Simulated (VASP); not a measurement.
# NiO2 (P-3m1) in VASP: a series of runs

The runs below take NiO2 through single point, with LDA.

Everything below comes from runs of VASP 6.6.1. Logs are shortened: lines on timing, memory, paths and dates and some standing lists are left out, and cuts for length are marked.

### 1 The cell of the first run

The structure is trigonal, space group P-3m1 (No. 164). Conventional cell: a = 2.763 Å, b = 2.763 Å, c = 4.206 Å, α = 90.00°, β = 90.00°, γ = 120.00°. Within 2.4 Å of Ni (site symmetry -3m) lie 6 O at 1.79 Å. Within 2.4 Å of O (site symmetry 3m) lie 3 Ni at 1.79 Å and 3 O at 2.29 Å.

### 2 Single point, LDA

Contents of INCAR:

```
SYSTEM = NiO2
  PREC = Accurate
  ENCUT = 700
  EDIFF = 1E-6
  ISMEAR = 0
  SIGMA = 0.05
  LREAL = .FALSE.
  LASPH = .TRUE.
  NELM = 120
  ALGO = Normal
  ISIF = 2
  LWAVE = .FALSE.
  LCHARG = .FALSE.
  NBANDS = 22
  GGA_COMPAT = .FALSE.
```

Contents of KPOINTS:

```
Automatic mesh
0
G
  12 12 6
  0 0 0
```

Contents of POSCAR:

```
NiO2
1.0
    2.7627792314      0.0000000000      0.0000000000
   -1.3813896157      2.3926369995      0.0000000000
    0.0000000000      0.0000000000      4.2061363981
Ni O
1 2
Direct
    0.0000000000      0.0000000000      0.5000000000
    0.6666666667      0.3333333333      0.6948483030
    0.3333333333      0.6666666667      0.3051516970
```

Potentials or basis: VASP PAW LDA potentials, release 64 (Ni_sv_GW, O).

Run with:

```bash
cat potpaw_LDA.64/Ni_sv_GW/POTCAR potpaw_LDA.64/O/POTCAR > POTCAR
mpirun -np 1 vasp_std > vasp.out
```

OUTCAR:

```text
SYSTEM = NiO2
   PREC = Accurate
   ENCUT = 700
   EDIFF = 1E-6
   ISMEAR = 0
   LREAL = .FALSE.
   LASPH = .TRUE.
   NELM = 120
   ISIF = 2

 ion  position               nearest neighbor table
   1  0.000  0.000  0.500-   2 1.79   3 1.79   2 1.79   3 1.79   2 1.79   3 1.79
   2  0.667  0.333  0.695-   1 1.79   1 1.79   1 1.79
   3  0.333  0.667  0.305-   1 1.79   1 1.79   1 1.79

  LATTYP: Found a hexagonal cell.
 ALAT       =     2.7627792314
 C/A-ratio  =     1.5224294255

  Lattice vectors:

 A1 = (   2.7627792314,   0.0000000000,   0.0000000000)
 A2 = (  -1.3813896157,   2.3926369995,   0.0000000000)
 A3 = (   0.0000000000,   0.0000000000,   4.2061363981)

Analysis of symmetry for initial positions (statically):
=====================================================================
 Subroutine PRICEL returns:
 Original cell was already a primitive cell.

 Routine SETGRP: Setting up the symmetry group for a
 hexagonal supercell.

 Subroutine GETGRP returns: Found 12 space group operations
 (whereof 12 operations were pure point group operations)
 out of a pool of 24 trial point group operations.

The static configuration has the point symmetry D_3d.

Analysis of symmetry for dynamics (positions and initial velocities):
=====================================================================
 Subroutine PRICEL returns:
 Original cell was already a primitive cell.

 Routine SETGRP: Setting up the symmetry group for a
 hexagonal supercell.

 Subroutine GETGRP returns: Found 12 space group operations
 (whereof 12 operations were pure point group operations)
 out of a pool of 24 trial point group operations.

The dynamic configuration has the point symmetry D_3d.

 Subroutine INISYM returns: Found 12 space group operations
 (whereof 12 operations are pure point group operations),
 and found     1 'primitive' translations

----------------------------------------------------------------------------------------

                                     Primitive cell

  volume of cell :      27.8039

  direct lattice vectors                    reciprocal lattice vectors
     2.762779231  0.000000000  0.000000000     0.361954364  0.208974450  0.000000000
    -1.381389616  2.392637000  0.000000000     0.000000000  0.417948899  0.000000000
     0.000000000  0.000000000  4.206136398     0.000000000  0.000000000  0.237747877

  length of vectors
     2.762779231  2.762779231  4.206136398     0.417948899  0.417948899  0.237747877

  position of ions in fractional coordinates (direct lattice)
     0.000000000  0.000000000  0.500000000
     0.666666667  0.333333333  0.694848303
     0.333333333  0.666666667  0.305151697

  ion indices of the primitive-cell ions
   primitive index   ion index
                 1           1
                 2           2
                 3           3

----------------------------------------------------------------------------------------

 KPOINTS: Automatic mesh

Automatic generation of k-mesh.
 Grid dimensions read from file:
 generate k-points for:   12   12    6

 Generating k-lattice:

  Cartesian coordinates                     Fractional coordinates (reciprocal lattice)
     0.030162864  0.017414537  0.000000000     0.083333333  0.000000000  0.000000000
     0.000000000  0.034829075  0.000000000     0.000000000  0.083333333  0.000000000
     0.000000000  0.000000000  0.039624646     0.000000000  0.000000000  0.166666667

  Length of vectors
     0.034829075  0.034829075  0.039624646

  Shift w.r.t. Gamma in fractional coordinates (k-lattice)
     0.000000000  0.000000000  0.000000000

 Subroutine IBZKPT returns following result:
 ===========================================

 Found    100 irreducible k-points:

 Following reciprocal coordinates:
            Coordinates               Weight
  0.000000  0.000000  0.000000      1.000000
  0.083333  0.000000  0.000000      6.000000
  0.166667  0.000000  0.000000      6.000000
  0.250000  0.000000  0.000000      6.000000
  0.333333  0.000000  0.000000      6.000000
  0.416667  0.000000  0.000000      6.000000
[... 16 lines left out ...]
  0.166667  0.000000  0.166667      6.000000
  0.000000  0.166667  0.166667      6.000000
 [... further k-points ...]
   k-points           NKPTS =    100   k-points in BZ     NKDIM =    100   number of bands    NBANDS=     22
   number of dos      NEDOS =    301   number of ions     NIONS =      3
   total plane-waves  NPLWV =  20736
   dimension x,y,z NGX =    24 NGY =   24 NGZ =   36
   dimension x,y,z NGXF=    48 NGYF=   48 NGZF=   72
   ions per type =               1   2
   NGX,Y,Z   is equivalent  to a cutoff of  14.44, 14.44, 14.23 a.u.
   NGXF,Y,Z  is equivalent  to a cutoff of  28.88, 28.88, 28.46 a.u.
 SYSTEM =  NiO2
   PREC   = accura    normal or accurate (medium, high low for compatibility)
   ISTART =      0    job   : 0-new  1-cont  2-samecut
   ICHARG =      2    charge: 1-file 2-atom 10-const
   ISPIN  =      1    spin polarized calculation?
   LNONCOLLINEAR =      F non collinear calculations
   LSORBIT =      F    spin-orbit coupling
   LASPH  =      T    aspherical Exc in radial PAW
   ENCUT  =  700.0 eV  51.45 Ry    7.17 a.u.   5.96  5.96  9.07*2*pi/ulx,y,z
   NELM   =    120;   NELMIN=  2; NELMDL= -5     # of ELM steps
   EDIFF  = 0.1E-05   stopping-criterion for ELM
   LREAL  =      F    real-space projection
[... 7 lines left out ...]
   TEBEG  =    0.0;   TEEND  =   0.0 temperature during run
   PSTRESS=    0.0 pullay stress
   NELECT =      30.0000    total number of electrons
   NUPDOWN=      -1.0000    fix difference up-down
   EMIN   =  10.00;   EMAX   =-10.00  energy-range for DOS
   EFERMI =   0.00;   METHOD = LEGACY
   ISMEAR =     0;   SIGMA  =   0.05  broadening in eV -4-tet -1-fermi 0-gaus
   EFERMI_NEDOS =   21; number of points for ismear=-14 and -15
   IALGO  =     38    algorithm
   IMIX   =      4    mixing-type and parameters
     AMIX     =   0.40;   BMIX     =  1.00
     AMIX_MAG =   1.60;   BMIX_MAG =  1.00
  volume/ion in A,a.u.               =       9.27        62.54
  Fermi-wavevector in a.u.,A,eV,Ry     =   1.679113  3.173063 38.360522  2.819419
  Thomas-Fermi vector in A             =   2.763082
   LORBIT       =      0    0 simple, 1 ext, 2 COOP (PROOUT), +10 PAW based schemes
   GGA     = CA    functional components
   LHFCALC =     F    Hartree Fock is set to
   AEXX    =    0.0000 exact exchange contribution
   IVDW    =     0    specifies the selected vdW correction
   LEPSILON=     F    determine dielectric tensor
   LRPA    =     F    only Hartree local field effects (RPA)
 non-spin polarized calculation
 Gauss-broadening in eV      SIGMA  =   0.05
  energy-cutoff  :      700.00
  volume of cell :       27.80
 maximum number of plane-waves:      1188
   NGX = 11   NGY = 11   NGZ = 19

 number of electron      30.0000001 magnetization

 Free energy of the ion-electron system (eV)
  ---------------------------------------------------
  ext. energy  EPLUGINS =         0.00000000
  ---------------------------------------------------
  free energy    TOTEN  =       -20.85796380 eV

  energy without entropy =      -20.85796380  energy(sigma->0) =      -20.85796380

 E-fermi :   3.8155     XC(G=0): -12.3248

 val. band max:        3.6037598172   @ k =   0.0833   0.0000   0.5000
 cond. band min:       4.3581998611   @ k =   0.3333   0.0000   0.3333
 fundamental gap:      0.7544400439
 Fermi energy:         3.8154720962

 k-point     1 :       0.0000    0.0000    0.0000
  band No.  band energies     occupation
      1    -100.1195      2.00000
      2     -61.2496      2.00000
      3     -61.2496      2.00000
      4     -60.7464      2.00000
      5     -17.3789      2.00000
      6     -13.5769      2.00000
[... 14 lines left out ...]
     21      22.9933      0.00000
     22      22.9933      0.00000

 k-point     2 :       0.0833    0.0000    0.0000
  band No.  band energies     occupation
      1    -100.1190      2.00000
      2     -61.2543      2.00000
      3     -61.2507      2.00000
      4     -60.7457      2.00000
      5     -17.2685      2.00000
      6     -13.6186      2.00000
[... 14 lines left out ...]
     21      22.2519      0.00000
     22      23.2927      0.00000

 k-point     3 :       0.1667    0.0000    0.0000
  band No.  band energies     occupation
      1    -100.1178      2.00000
      2     -61.2670      2.00000
      3     -61.2537      2.00000
      4     -60.7439      2.00000
      5     -16.9513      2.00000
      6     -13.7381      2.00000
[... 14 lines left out ...]
     21      20.9980      0.00000
     22      24.2791      0.00000

 k-point     4 :       0.2500    0.0000    0.0000
  band No.  band energies     occupation
      1    -100.1164      2.00000
      2     -61.2845      2.00000
      3     -61.2579      2.00000
      4     -60.7416      2.00000
      5     -16.4703      2.00000
      6     -13.9208      2.00000
[... 14 lines left out ...]
     21      20.3432      0.00000
     22      22.8493      0.00000

 k-point     5 :       0.3333    0.0000    0.0000
  band No.  band energies     occupation
      1    -100.1148      2.00000
      2     -61.3017      2.00000
      3     -61.2620      2.00000
      4     -60.7392      2.00000
      5     -15.8983      2.00000
      6     -14.1531      2.00000
[... 14 lines left out ...]
     21      19.9700      0.00000
     22      22.1448      0.00000

 k-point     6 :       0.4167    0.0000    0.0000
  band No.  band energies     occupation
      1    -100.1137      2.00000
      2     -61.3144      2.00000
      3     -61.2651      2.00000
      4     -60.7375      2.00000
      5     -15.3332      2.00000
      6     -14.4357      2.00000
[... 14 lines left out ...]
     21      19.9426      0.00000
     22      21.9676      0.00000

 k-point     7 :       0.5000    0.0000    0.0000
  band No.  band energies     occupation
      1    -100.1133      2.00000
      2     -61.3191      2.00000
      3     -61.2662      2.00000
      4     -60.7368      2.00000
      5     -14.9484      2.00000
      6     -14.7082      2.00000
[... 324 lines left out ...]
      6     -13.6596      2.00000
[... 14 lines left out ...]
     21      22.9949      0.00000
     22      22.9949      0.00000

 k-point    21 :       0.0833    0.0000    0.1667
  band No.  band energies     occupation
      1    -100.1192      2.00000
      2     -61.2543      2.00000
      3     -61.2507      2.00000
      4     -60.7459      2.00000
      5     -17.2324      2.00000
      6     -13.6961      2.00000
[... 14 lines left out ...]
     21      22.2881      0.00000
     22      23.2844      0.00000

 k-point    22 :       0.0000    0.0833    0.1667
  band No.  band energies     occupation
      1    -100.1192      2.00000
      2     -61.2543      2.00000
      3     -61.2507      2.00000
      4     -60.7459      2.00000
      5     -17.2322      2.00000
      6     -13.6969      2.00000
[... 14 lines left out ...]
     21      22.2748      0.00000
     22      23.2944      0.00000

 k-point    23 :       0.1667    0.0000    0.1667
  band No.  band energies     occupation
      1    -100.1180      2.00000
      2     -61.2671      2.00000
      3     -61.2537      2.00000
      4     -60.7441      2.00000
      5     -16.9175      2.00000
      6     -13.8005      2.00000
[... 14 lines left out ...]
     21      21.0122      0.00000
     22      24.1030      0.00000

 k-point    24 :       0.0000    0.1667    0.1667
  band No.  band energies     occupation
      1    -100.1180      2.00000
      2     -61.2671      2.00000
      3     -61.2538      2.00000
      4     -60.7441      2.00000
      5     -16.9156      2.00000
      6     -13.8058      2.00000
[... 14 lines left out ...]
     21      20.9966      0.00000
     22      24.0839      0.00000

 [... further k-points ...]

------------------------ aborting loop because EDIFF is reached ----------------------------------------

  FORCE on cell =-STRESS in cart. coord.  units (eV):
  Direction    XX          YY          ZZ          XY          YZ          ZX
  --------------------------------------------------------------------------------------
  -------------------------------------------------------------------------------------
  Total        3.6256181      3.6256181      3.6245306      0.0000000      0.0000000     -0.0000000
  in kB      208.9230201    208.9230201    208.8603525      0.0000000      0.0000000     -0.0000000
  external PRESSURE =     208.9021309 kB  Pullay stress =       0.0000000 kB

 VOLUME and BASIS-vectors are now :
 -----------------------------------------------------------------------------
  energy-cutoff  :      700.00
  volume of cell :       27.80
      direct lattice vectors                 reciprocal lattice vectors
     2.762779231  0.000000000  0.000000000     0.361954364  0.208974450  0.000000000
    -1.381389616  2.392637000  0.000000000     0.000000000  0.417948899  0.000000000
     0.000000000  0.000000000  4.206136398     0.000000000  0.000000000  0.237747877

 POSITION                                       TOTAL-FORCE (eV/Angst)
 -----------------------------------------------------------------------------------
      0.00000      0.00000      2.10307        -0.000000      0.000000      0.000000
      1.38139      0.79755      2.92263         0.000000      0.000000      2.333555
     -0.00000      1.59509      1.28351        -0.000000     -0.000000     -2.333555
 -----------------------------------------------------------------------------------
    total drift:                                0.000000      0.000000      0.000000

  FREE ENERGIE OF THE ION-ELECTRON SYSTEM (eV)
  ---------------------------------------------------
  free  energy   TOTEN  =       -20.8579637958 eV

  energy  without entropy=      -20.8579637958  energy(sigma->0) =      -20.85796380
```

Run time: 74 s. Hardware: 1 thread of Intel Xeon Platinum 8375C at 2.90GHz (Ice Lake), shared host; peak memory 0.23 GiB.

What came out:

- Free energy: -20.8580 eV
- Pressure: 20.9 GPa
- Largest force: 2.334 eV/Å
- Band gap on the k mesh: 0.75 eV (least direct gap 1.31 eV)

Forces in eV/Å, atoms in the order of the input:
```
Ni   0.000  0.000  0.000
O    0.000  0.000  2.334
O    0.000  0.000 -2.334
```

Levels at points of the mesh, in eV from the valence-band top:
| k point | band 13 | band 14 | band 15 | band 16 | band 17 | band 18 |
| --- | --- | --- | --- | --- | --- | --- |
| (0.00, 0.00, 0.00) | -1.74 | -1.19 | -0.40 | 2.33 | 2.33 | 7.94 |
| (0.50, 0.00, 0.00) | -2.42 | -2.23 | -1.27 | 1.38 | 2.33 | 12.72 |
| (0.00, 0.00, 0.50) | -1.79 | -1.79 | -0.02 | 2.40 | 2.40 | 9.83 |
| (0.50, 0.00, 0.50) | -2.23 | -1.72 | -1.42 | 1.38 | 2.20 | 11.20 |

Caveat: the cell differs from its parent crystal (atoms shifted along a free coordinate, c/a of the conventional cell at fixed volume 1.5224); the cell stands under pressure; the run has no spin polarisation; forces of over 1 eV/Å act on the atoms, so gaps and moduli don't describe the material at rest. A k mesh can miss the band edges.

### 3 Single point, LDA (9.27 Å³/atom, c/a of the conventional cell at fixed volume 1.4565)

Contents of INCAR:

```
SYSTEM = NiO2
PREC = Accurate
ENCUT = 700
EDIFF = 1E-6
ISMEAR = 0
SIGMA = 0.05
LREAL = .FALSE.
LASPH = .TRUE.
NELM = 120
ALGO = Normal
ISIF = 2
LWAVE = .FALSE.
LCHARG = .FALSE.
NBANDS = 22
GGA_COMPAT = .FALSE.
```

KPOINTS is that of step 2.

Contents of POSCAR:

```
NiO2
1.0
    2.8038519370      0.0000000000      0.0000000000
   -1.4019259685      2.4282070059      0.0000000000
    0.0000000000      0.0000000000      4.0838103463
Ni O
1 2
Direct
    0.0000000000      0.0000000000      0.5000000000
    0.6666666667      0.3333333333      0.7186230907
    0.3333333333      0.6666666667      0.2813769093
```

Potentials or basis: VASP PAW LDA potentials, release 64 (Ni_sv_GW, O).

Run with:

```bash
cat potpaw_LDA.64/Ni_sv_GW/POTCAR potpaw_LDA.64/O/POTCAR > POTCAR
mpirun -np 1 vasp_std > vasp.out
```

It took 69 s on 1 thread of Intel Xeon Platinum 8259CL at 2.50GHz (Skylake/Cascade Lake), shared host; peak memory 0.23 GiB.

The run converged. Its results:

* Free energy: -21.0850 eV
* Pressure: -1.9 GPa
* Largest force: 0.234 eV/Å
* Band gap on the k mesh: 0.64 eV (least direct gap 1.00 eV)

Forces on the atoms (eV/Å):
```
Ni   0.000  0.000  0.000
O    0.000  0.000  0.234
O    0.000  0.000 -0.234
```

Stress tensor (GPa, compression positive):
```
-3.86  0.00  0.00
 0.00 -3.86  0.00
 0.00  0.00  1.89
```

Levels at points of the mesh, in eV from the valence-band top:
| k point | band 11 | band 12 | band 13 | band 14 | band 15 | band 16 | band 17 | band 18 | band 19 | band 20 |
| --- | --- | --- | --- | --- | --- | --- | --- | --- | --- | --- |
| (0.00, 0.00, 0.00) | -2.41 | -1.45 | -1.45 | -0.58 | -0.51 | 2.04 | 2.04 | 7.87 | 10.69 | 17.10 |
| (0.50, 0.00, 0.00) | -3.49 | -2.72 | -2.05 | -1.92 | -1.20 | 1.29 | 2.10 | 12.59 | 12.79 | 14.39 |
| (0.00, 0.00, 0.50) | -2.42 | -2.42 | -1.57 | -1.57 | -0.06 | 2.16 | 2.16 | 10.03 | 10.33 | 15.92 |
| (0.50, 0.00, 0.50) | -3.24 | -2.06 | -1.93 | -1.46 | -1.35 | 1.33 | 1.88 | 11.25 | 13.01 | 15.10 |

Caveat: the cell differs from its parent crystal (c/a of the conventional cell at fixed volume 1.4565); the stress differs along the axes, from -4 to 2 GPa; the run has no spin polarisation. Spin polarisation is off, so any magnetic state and its effect on volume and gap are missing.

(Continued in part 2 of 2.)
